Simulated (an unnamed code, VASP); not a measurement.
**NaF: VASP beside the unnamed code**

The input POSCAR:

```
NaF
1.0
    3.1775543043      0.0000000000      0.0000000000
   -1.5887771521      2.7518427494      0.0000000000
    0.0000000000      0.0000000000      5.5676310051
Na F
2 2
Direct
    0.0000000000      0.0000000000      0.0000000000
    0.0000000000      0.0000000000      0.5000000000
    0.3333333333      0.6666666667      0.2500000000
    0.6666666667      0.3333333333      0.7500000000
```

INCAR.step1

```
SYSTEM = NaF
PREC = Accurate
ENCUT = 520
EDIFF = 1E-5
ISMEAR = 0
SIGMA = 0.01
LREAL = .False.
LASPH = .True.
NELM = 100
ALGO = Normal
ISIF = 2
LWAVE = .True.
LCHARG = .False.
GGA = PE
NBANDS = 22
```

File INCAR.step2:

```
SYSTEM = NaF
PREC = Accurate
ENCUT = 520
EDIFF = 1E-6
ISMEAR = 0
SIGMA = 0.01
LREAL = .False.
LASPH = .True.
NELM = 100
ALGO = Normal
ISIF = 2
LWAVE = .False.
LCHARG = .False.
GGA = PE
LHFCALC = .True.
AEXX = 0.25
PRECFOCK = Normal
ISTART = 1
NBANDS = 22
```

File KPOINTS:

```
regular mesh
0
Gamma
  6 6 2
  0 0 0
```

Input for the unnamed code:

```yaml
crystal:
  lattice:
    - [3.1775543043, 0.0, 0.0]
    - [-1.5887771521, 2.7518427494, 0.0]
    - [0.0, 0.0, 5.5676310051]
  atoms:
    - { symbol: Na, position: [0.0, 0.0, 0.0] }
    - { symbol: Na, position: [0.0, 0.0, 0.5] }
    - { symbol: F, position: [0.3333333333, 0.6666666667, 0.25] }
    - { symbol: F, position: [0.6666666667, 0.3333333333, 0.75] }
kpoints:
  mp_grid: { grid: [6, 6, 2] }
hamiltonian:
  xc: pbe0
scf:
  occupations: { method: fixed }
  n_extra_bands: 5
output:
  forces: true
  stress: true
  eigenvalues: true
```

Alike in both runs: task single point; functional PBE0; k mesh 6 × 6 × 2; no spin polarisation.

|  | VASP | unnamed code |
| --- | --- | --- |
| version | VASP 6.6.1 | unnamed code |
| potentials or method | VASP PAW PBE potentials, release 64 (Na_pv, F) | plane waves |
| plane-wave cutoff (eV) | 520 | 420 |
| occupations | gaussian, width 0.01 eV | fixed |
| valence electrons in the cell | 28 | 32 |

The unnamed code gave:

```
gap on the k mesh at the Fermi level (eV) : 9.30
pressure (GPa)                            : 1.4
```

Problem. What did VASP give for the same quantities?

Solution. gap on the k mesh at the Fermi level (eV): 9.28; pressure (GPa): 1.5.

VASP's potentials hold 28 valence electrons a cell and the unnamed code's 32, so a difference there can come from the potentials and not from the codes. The unnamed code's warnings: stress exchange threshold loose, stress scf threshold loose.

The k mesh is coarse, so the values compare programs but aren't converged.

How long it took:

|  | VASP | unnamed code |
| --- | --- | --- |
| wall time | not given | 9.3 s |
| run on | 1 core | 4 threads |
| processor | Intel Xeon Platinum 8488C (Sapphire Rapids) | Arm Neoverse N1 |
| launch command | `mpirun -np 1 vasp_std > vasp.out` | `dft run input.yaml --threads 4 --pin off --max-ram 3686MiB --backend cpu --events-out ev --progress --plain --runs-dir out` |

Each run was timed once on a host shared with other jobs, which can slow it. A time includes anything else that the run computed. The unnamed code was a development build. These times show the scale of the cost.
